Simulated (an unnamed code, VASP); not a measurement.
## MoSe2 in VASP and in the unnamed code

```xyz
12
Lattice="3.2771 0.0000 0.0000 -1.6386 2.8381 0.0000 0.0000 0.0000 25.4720" Properties=species:S:1:pos:R:3 pbc="T T T"
Mo    1.6386    0.9460   22.2866
Mo    1.6386    0.9460    9.5529
Mo    0.0000    1.8921   15.9190
Mo    0.0000    1.8921    3.1854
Se    0.0000    1.8921   23.9607
Se    0.0000    1.8921   11.2270
Se    1.6386    0.9460   17.5932
Se    1.6386    0.9460    4.8595
Se    0.0000    1.8921   20.6124
Se    0.0000    1.8921    7.8788
Se    1.6386    0.9460   14.2450
Se    1.6386    0.9460    1.5113
```

Alike in both runs: functional PBE; dispersion D3(BJ); k mesh 12 × 12 × 1; occupations gaussian, width 0.02 eV; no spin polarisation.

The unnamed code relaxed the structure, and its values are those at the end. VASP's run is a single point on that final structure, the one shown.

|  | VASP | unnamed code |
| --- | --- | --- |
| version | VASP 6.6.1 | unnamed code |
| potentials or method | VASP PAW PBE potentials, release 64 (Mo_sv, Se) | scalar-relativistic, plane waves, PAW |
| plane-wave cutoff (eV) | 500 | 420 |
| valence electrons in the cell | 104 | 184 |

```csv
,VASP,unnamed code,unnamed code less VASP
gap on the k mesh at the Fermi level (eV),0.77,0.77,+0.004
least direct gap on the mesh (eV),1.46,1.46,0.000
pressure (GPa),0.3,0.0,-0.28
rms of the force components (eV/Å),0.017,0.001,-0.0163
```

VASP's potentials hold 104 valence electrons a cell and the unnamed code's 184, so a difference there can come from the potentials and not from the codes.

Run times:

- unnamed code: 8.5 s of wall time on 4 threads of an Intel Xeon 6975P-C (Granite Rapids), started by `dft run input.yaml --threads 4 --pin off --max-ram 10240MiB --backend cpu --events-out ev --progress --plain --runs-dir out`.

Each time is that of a single run on a shared host, so it is rough. The unnamed code's time covers its whole relaxation, of 2 steps. The unnamed code was a development build. These times show the scale of the cost.
